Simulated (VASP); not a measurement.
# Sr8Ti8O23 (a cell with a defect) in VASP: single point with PBE

Aim: the single point of Sr8Ti8O23 (a cell with a defect) with PBE.

Program: VASP 6.6.1. These are calculated values, not measurements. Logs are shortened: lines on timing, memory, paths and dates and some standing lists are left out, and cuts for length are marked.

## 1. The cell of the first run

The cell holds a defect, 39 atoms: a = 7.873 Å, b = 7.873 Å, c = 7.873 Å, α = 90.00°, β = 90.00°, γ = 90.00°.

## 2. Single point, PBE (atoms taken out, then relaxed in part)

Input file INCAR:

```
PREC = Accurate
ENCUT = 520
EDIFF = 1E-6
ISMEAR = 0
SIGMA = 0.02
LREAL = Auto
LASPH = T
NELM = 60
ALGO = Normal
ISIF = 2
LWAVE = F
LCHARG = F
GGA = PE
NBANDS = 182
NELECT = 312.0
```

Input file KPOINTS:

```
Automatic mesh
0
Gamma
  2 2 2
  0.5 0.5 0.5
```

Input file POSCAR:

```
Sr8Ti8O23
1.0
    0.0000000000      0.0000000000     -7.8728082298
    0.0000000000     -7.8728082298      0.0000000000
   -7.8728082298      0.0000000000      0.0000000000
Sr Ti O
8 8 23
Direct
    0.2417904928      0.2500000000      0.2582095072
    0.7582095072      0.2500000000      0.2582095072
    0.2410096281      0.7500000000      0.2589903719
    0.7589903719      0.7500000000      0.2589903719
    0.2417904928      0.2500000000      0.7417904928
    0.7582095072      0.2500000000      0.7417904928
    0.2410096281      0.7500000000      0.7410096281
    0.7589903719      0.7500000000      0.7410096281
    0.0000000000     -0.0001658043      0.5000000000
    0.5000000000      0.0040094549      0.5000000000
    0.0000000000      0.5001658043      0.5000000000
    0.5000000000      0.4959905451      0.5000000000
    0.0000000000      0.0040094549      1.0000000000
    0.5000000000     -0.0173902439      1.0000000000
    0.0000000000      0.4959905451      1.0000000000
    0.5000000000      0.5173902439      1.0000000000
    0.5000000000      0.4818118094      0.2427718265
    1.0000000000      0.5015755024      0.2494463519
    0.5000000000      1.0181881906      0.2427718265
    1.0000000000      0.9984244976      0.2494463519
    0.5000000000      0.4818118094      0.7572281735
    1.0000000000      0.5015755024      0.7505536481
    0.5000000000      1.0181881906      0.7572281735
    1.0000000000      0.9984244976      0.7505536481
    1.0000000000      0.2500000000      0.0000000000
    0.5000000000      0.7500000000      0.0000000000
    1.0000000000      0.7500000000      0.0000000000
    0.5000000000      0.2500000000      0.5000000000
    1.0000000000      0.2500000000      0.5000000000
    0.5000000000      0.7500000000      0.5000000000
    1.0000000000      0.7500000000      0.5000000000
    0.2505536481      0.5015755024      0.5000000000
    0.7494463519      0.5015755024      0.5000000000
    0.2505536481      0.9984244976      0.5000000000
    0.7494463519      0.9984244976      0.5000000000
    0.2572281735      0.4818118094      1.0000000000
    0.7427718265      0.4818118094      1.0000000000
    0.2572281735      1.0181881906      1.0000000000
    0.7427718265      1.0181881906      1.0000000000
```

Potentials or basis: VASP PAW PBE potentials, release 64 (Sr_sv, Ti_sv, O).

The run is started by

```
$ cat potpaw_PBE.64/Sr_sv/POTCAR potpaw_PBE.64/Ti_sv/POTCAR potpaw_PBE.64/O/POTCAR > POTCAR
$ mpirun -np 1 vasp_std > vasp.out
```

OUTCAR:

```text
PREC = Accurate
   ENCUT = 520
   EDIFF = 1E-6
   ISMEAR = 0
   LREAL = Auto
   LASPH = T
   NELM = 60
   ISIF = 2
   GGA = PE
   NELECT = 312.0

 ion  position               nearest neighbor table
   1  0.242  0.250  0.258-  29 2.69  19 2.73  17 2.73  36 2.73  38 2.73  32 2.75  34 2.75  20 2.75
                            18 2.75  28 2.78  25 2.78  11 3.34   9 3.34  15 3.39  10 3.39  12 3.39
   2  0.758  0.250  0.258-  29 2.69  19 2.73  17 2.73  37 2.73  39 2.73  33 2.75  35 2.75  20 2.75
                            18 2.75  28 2.78  25 2.78  11 3.34   9 3.34  15 3.39  10 3.39  12 3.39
   3  0.241  0.750  0.259-  31 2.68  20 2.73  18 2.73  32 2.73  34 2.73  30 2.79  27 2.79  26 2.88
                            36 2.94  38 2.94  19 2.94  17 2.94   9 3.33  11 3.33  14 3.42  16 3.42
   4  0.759  0.750  0.259-  31 2.68  20 2.73  18 2.73  33 2.73  35 2.73  30 2.79  27 2.79  26 2.88
                            37 2.94  39 2.94  19 2.94  17 2.94   9 3.33  11 3.33  14 3.42  16 3.42
   5  0.242  0.250  0.742-  29 2.69  23 2.73  21 2.73  36 2.73  38 2.73  32 2.75  34 2.75  24 2.75
                            22 2.75  28 2.78  25 2.78  11 3.34   9 3.34  15 3.39  10 3.39  12 3.39
   6  0.758  0.250  0.742-  29 2.69  23 2.73  21 2.73  37 2.73  39 2.73  33 2.75  35 2.75  24 2.75
                            22 2.75  28 2.78  25 2.78  11 3.34   9 3.34  15 3.39  10 3.39  12 3.39
   7  0.241  0.750  0.741-  31 2.68  24 2.73  22 2.73  32 2.73  34 2.73  30 2.79  27 2.79  26 2.88
                            36 2.94  38 2.94  23 2.94  21 2.94   9 3.33  11 3.33  14 3.42  16 3.42
   8  0.759  0.750  0.741-  31 2.68  24 2.73  22 2.73  33 2.73  35 2.73  30 2.79  27 2.79  26 2.88
                            37 2.94  39 2.94  23 2.94  21 2.94   9 3.33  11 3.33  14 3.42  16 3.42
   9  0.000  1.000  0.500-  31 1.97  29 1.97  20 1.97  24 1.97  34 1.97  35 1.97   7 3.33   8 3.33
                             3 3.33   4 3.33   1 3.34   2 3.34   5 3.34   6 3.34
  10  0.500  0.004  0.500-  28 1.94  34 1.96  35 1.96  30 2.00  19 2.03  23 2.03   5 3.39   6 3.39
                             1 3.39   2 3.39   7 3.43   8 3.43   3 3.43   4 3.43
  11  0.000  0.500  0.500-  31 1.97  29 1.97  18 1.97  22 1.97  32 1.97  33 1.97   7 3.33   8 3.33
                             3 3.33   4 3.33   1 3.34   2 3.34   5 3.34   6 3.34
  12  0.500  0.496  0.500-  28 1.94  32 1.96  33 1.96  30 2.00  17 2.03  21 2.03   5 3.39   6 3.39
                             1 3.39   2 3.39   7 3.43   8 3.43   3 3.43   4 3.43
  13  0.000  0.004  0.000-  25 1.94  24 1.96  20 1.96  27 2.00  38 2.03  39 2.03   5 3.39   6 3.39
                             1 3.39   2 3.39   7 3.43   8 3.43   3 3.43   4 3.43
  14  0.500  0.983  0.000-  26 1.83  23 1.93  19 1.93  38 1.93  39 1.93   4 3.42   7 3.42   8 3.42
                             3 3.42   6 3.56   1 3.56   2 3.56   5 3.56
  15  0.000  0.496  0.000-  25 1.94  22 1.96  18 1.96  27 2.00  36 2.03  37 2.03   5 3.39   6 3.39
                             1 3.39   2 3.39   7 3.43   8 3.43   3 3.43   4 3.43
  16  0.500  0.517  0.000-  26 1.83  21 1.93  17 1.93  36 1.93  37 1.93   4 3.42   7 3.42   8 3.42
                             3 3.42   6 3.56   1 3.56   2 3.56   5 3.56
  17  0.500  0.482  0.243-  16 1.93  12 2.03   1 2.73   2 2.73   3 2.94   4 2.94
  18  0.000  0.502  0.249-  15 1.96  11 1.97   3 2.73   4 2.73   1 2.75   2 2.75
  19  0.500  0.018  0.243-  14 1.93  10 2.03   1 2.73   2 2.73   3 2.94   4 2.94
  20  0.000  0.998  0.249-  13 1.96   9 1.97   3 2.73   4 2.73   1 2.75   2 2.75
  21  0.500  0.482  0.757-  16 1.93  12 2.03   5 2.73   6 2.73   7 2.94   8 2.94
  22  0.000  0.502  0.751-  15 1.96  11 1.97   7 2.73   8 2.73   5 2.75   6 2.75
[... 15 lines left out ...]
  38  0.257  0.018  0.000-  14 1.93  13 2.03   1 2.73   5 2.73   3 2.94   7 2.94
  39  0.743  0.018  0.000-  14 1.93  13 2.03   2 2.73   6 2.73   4 2.94   8 2.94

  LATTYP: Found a simple cubic cell.
 ALAT       =     7.8728082298

  Lattice vectors:

 A1 = (   0.0000000000,   0.0000000000,  -7.8728082298)
 A2 = (   0.0000000000,  -7.8728082298,   0.0000000000)
 A3 = (  -7.8728082298,   0.0000000000,   0.0000000000)

Analysis of symmetry for initial positions (statically):
=====================================================================
 Subroutine PRICEL returns:
 Original cell was already a primitive cell.

 Routine SETGRP: Setting up the symmetry group for a
 simple cubic supercell.

 Subroutine GETGRP returns: Found 16 space group operations
 (whereof  4 operations were pure point group operations)
 out of a pool of 48 trial point group operations.

The static configuration has the point symmetry C_2v.
 The point group associated with its full space group is D_4h.

Analysis of symmetry for dynamics (positions and initial velocities):
=====================================================================
 Subroutine PRICEL returns:
 Original cell was already a primitive cell.

 Routine SETGRP: Setting up the symmetry group for a
 simple cubic supercell.

 Subroutine GETGRP returns: Found 16 space group operations
 (whereof  4 operations were pure point group operations)
 out of a pool of 48 trial point group operations.

The dynamic configuration has the point symmetry C_2v.
 The point group associated with its full space group is D_4h.

 Subroutine INISYM returns: Found 16 space group operations
 (whereof  4 operations are pure point group operations),
 and found     1 'primitive' translations

[... 101 lines left out ...]
Automatic generation of k-mesh.
 Grid dimensions read from file:
 generate k-points for:    2    2    2

 Generating k-lattice:

  Cartesian coordinates                     Fractional coordinates (reciprocal lattice)
     0.000000000  0.000000000 -0.063509740     0.500000000  0.000000000  0.000000000
     0.000000000 -0.063509740  0.000000000     0.000000000  0.500000000  0.000000000
    -0.063509740  0.000000000  0.000000000     0.000000000  0.000000000  0.500000000

  Length of vectors
     0.063509740  0.063509740  0.063509740

  Shift w.r.t. Gamma in fractional coordinates (k-lattice)
     0.500000000  0.500000000  0.500000000

 Subroutine IBZKPT returns following result:
 ===========================================

 Found      1 irreducible k-points:

 Following reciprocal coordinates:
            Coordinates               Weight
  0.250000  0.250000  0.250000      8.000000
   k-points           NKPTS =      1   k-points in BZ     NKDIM =      1   number of bands    NBANDS=    182
   number of dos      NEDOS =    301   number of ions     NIONS =     39
   total plane-waves  NPLWV = 216000
   dimension x,y,z NGX =    60 NGY =   60 NGZ =   60
   dimension x,y,z NGXF=   120 NGYF=  120 NGZF=  120
   ions per type =               8   8  23
   NGX,Y,Z   is equivalent  to a cutoff of  12.67, 12.67, 12.67 a.u.
   NGXF,Y,Z  is equivalent  to a cutoff of  25.34, 25.34, 25.34 a.u.
 SYSTEM =  unknown system
   PREC   = accura    normal or accurate (medium, high low for compatibility)
   ISTART =      0    job   : 0-new  1-cont  2-samecut
   ICHARG =      2    charge: 1-file 2-atom 10-const
   ISPIN  =      1    spin polarized calculation?
   LNONCOLLINEAR =      F non collinear calculations
   LSORBIT =      F    spin-orbit coupling
   LASPH  =      T    aspherical Exc in radial PAW
   ENCUT  =  520.0 eV  38.22 Ry    6.18 a.u.  14.64 14.64 14.64*2*pi/ulx,y,z
   NELM   =     60;   NELMIN=  2; NELMDL= -5     # of ELM steps
   EDIFF  = 0.1E-05   stopping-criterion for ELM
   LREAL  =      T    real-space projection
   EDIFFG = 0.1E-04   stopping-criterion for IOM
   NSW    =      0    number of steps for IOM
   IBRION =     -1    ionic relax: 0-MD 1-quasi-New 2-CG
   NFREE  =      0    steps in history (QN), initial steepest desc. (CG)
   ISIF   =      2    stress and relaxation
   ISYM   =      2    0-nonsym 1-usesym 2-fastsym
   POTIM  = 0.5000    time-step for ionic-motion
   TEBEG  =    0.0;   TEEND  =   0.0 temperature during run
   PSTRESS=    0.0 pullay stress
   NELECT =     312.0000    total number of electrons
   NUPDOWN=      -1.0000    fix difference up-down
   EMIN   =  10.00;   EMAX   =-10.00  energy-range for DOS
   EFERMI =   0.00;   METHOD = LEGACY
   ISMEAR =     0;   SIGMA  =   0.02  broadening in eV -4-tet -1-fermi 0-gaus
   EFERMI_NEDOS =   21; number of points for ismear=-14 and -15
   IALGO  =     38    algorithm
   IMIX   =      4    mixing-type and parameters
     AMIX     =   0.40;   BMIX     =  1.00
     AMIX_MAG =   1.60;   BMIX_MAG =  1.00
  volume/ion in A,a.u.               =      12.51        84.43
  Fermi-wavevector in a.u.,A,eV,Ry     =   1.410360  2.665194 27.063562  1.989116
  Thomas-Fermi vector in A             =   2.532322
   LORBIT       =      0    0 simple, 1 ext, 2 COOP (PROOUT), +10 PAW based schemes
   GGA     = PE    functional components
   LHFCALC =     F    Hartree Fock is set to
   AEXX    =    0.0000 exact exchange contribution
   IVDW    =     0    specifies the selected vdW correction
   LEPSILON=     F    determine dielectric tensor
   LRPA    =     F    only Hartree local field effects (RPA)
 non-spin polarized calculation
 Gauss-broadening in eV      SIGMA  =   0.02
  energy-cutoff  :      520.00
  volume of cell :      487.97
 maximum number of plane-waves:     13154
 NGX is ok and might be reduce to    60

 number of electron     311.9999947 magnetization

 Free energy of the ion-electron system (eV)
  ---------------------------------------------------
  ext. energy  EPLUGINS =         0.00000000
  ---------------------------------------------------
  free energy    TOTEN  =      -322.81438953 eV

  energy without entropy =     -322.81438953  energy(sigma->0) =     -322.81438953

 E-fermi :   3.7722     XC(G=0): -10.9655

 val. band max:        3.6639499000   @ k =   0.2500   0.2500   0.2500
 cond. band min:       6.1331567252   @ k =   0.2500   0.2500   0.2500
 fundamental gap:      2.4692068251
 Fermi energy:         3.7721569752

 k-point     1 :       0.2500    0.2500    0.2500
  band No.  band energies     occupation
      1     -52.7973      2.00000
      2     -52.7951      2.00000
      3     -52.7732      2.00000
      4     -52.7732      2.00000
      5     -52.7722      2.00000
      6     -52.7722      2.00000
[... 160 lines left out ...]
    167       7.2552      0.00000
    168       7.2954      0.00000
 [bands above 168 left out]

------------------------ aborting loop because EDIFF is reached ----------------------------------------

  FORCE on cell =-STRESS in cart. coord.  units (eV):
  Direction    XX          YY          ZZ          XY          YZ          ZX
  --------------------------------------------------------------------------------------
  -------------------------------------------------------------------------------------
  Total      -15.8370355    -14.2819950    -15.8370355      0.0000000      0.0000000      0.0000000
  in kB      -51.9990555    -46.8932617    -51.9990555      0.0000000      0.0000000      0.0000000
  external PRESSURE =     -50.2971242 kB  Pullay stress =       0.0000000 kB

 VOLUME and BASIS-vectors are now :
 -----------------------------------------------------------------------------
  energy-cutoff  :      520.00
  volume of cell :      487.97
      direct lattice vectors                 reciprocal lattice vectors
     0.000000000  0.000000000 -7.872808230     0.000000000  0.000000000 -0.127019479
     0.000000000 -7.872808230  0.000000000     0.000000000 -0.127019479  0.000000000
    -7.872808230  0.000000000  0.000000000    -0.127019479  0.000000000  0.000000000

 POSITION                                       TOTAL-FORCE (eV/Angst)
 -----------------------------------------------------------------------------------
     -2.03283     -1.96820     -1.90357         0.009343     -0.000000     -0.009343
     -2.03283     -1.96820     -5.96924         0.009343     -0.000000      0.009343
     -2.03898     -5.90461     -1.89742         0.018485     -0.000000     -0.018485
     -2.03898     -5.90461     -5.97539         0.018485     -0.000000      0.018485
     -5.83997     -1.96820     -1.90357        -0.009343     -0.000000     -0.009343
     -5.83997     -1.96820     -5.96924        -0.009343     -0.000000      0.009343
[... 31 lines left out ...]
      0.00000     -0.14319     -2.02511        -0.000000     -0.002691      0.030020
      0.00000     -0.14319     -5.84770        -0.000000     -0.002691     -0.030020
 -----------------------------------------------------------------------------------
    total drift:                               -0.000000     -0.000000     -0.000000

  FREE ENERGIE OF THE ION-ELECTRON SYSTEM (eV)
  ---------------------------------------------------
  free  energy   TOTEN  =      -322.8143895270 eV

  energy  without entropy=     -322.8143895270  energy(sigma->0) =     -322.81438953
```

Wall time 5.2 min (1 thread of Oxide Virtual Turin-like, shared host); peak memory 0.48 GiB.

What came out:

- Free energy: -322.8144 eV
- Largest force: 0.045 eV/Å

Forces in eV/Å, atoms in the order of the input:
```
Sr   0.009  0.000 -0.009
Sr   0.009  0.000  0.009
Sr   0.018  0.000 -0.018
Sr   0.018  0.000  0.018
Sr  -0.009  0.000 -0.009
Sr  -0.009  0.000  0.009
Sr  -0.018  0.000 -0.018
Sr  -0.018  0.000  0.018
Ti   0.000  0.019  0.000
Ti   0.000  0.045  0.000
Ti   0.000 -0.019  0.000
Ti   0.000 -0.045  0.000
Ti   0.000  0.045  0.000
Ti   0.000 -0.034  0.000
Ti   0.000 -0.045  0.000
Ti   0.000  0.034  0.000
O   -0.030  0.003  0.000
O   -0.008 -0.009  0.000
O   -0.030 -0.003  0.000
O   -0.008  0.009  0.000
O    0.030  0.003  0.000
O    0.008 -0.009  0.000
O    0.030 -0.003  0.000
O    0.008  0.009  0.000
O    0.000  0.000  0.000
O    0.000  0.000  0.000
O    0.000  0.000  0.000
O    0.000  0.000  0.000
O    0.000  0.000  0.000
O    0.000  0.000  0.000
O    0.000  0.000  0.000
O    0.000 -0.009  0.008
O    0.000 -0.009 -0.008
O    0.000  0.009  0.008
O    0.000  0.009 -0.008
O    0.000  0.003  0.030
O    0.000  0.003 -0.030
O    0.000 -0.003  0.030
O    0.000 -0.003 -0.030
```

Caveat: the cell carries a net charge on a neutralising background, which shifts energy and pressure; the cell differs from its parent crystal (atoms taken out, then relaxed in part); the cell is charged against a uniform background, so pressure and absolute levels hang on convention.
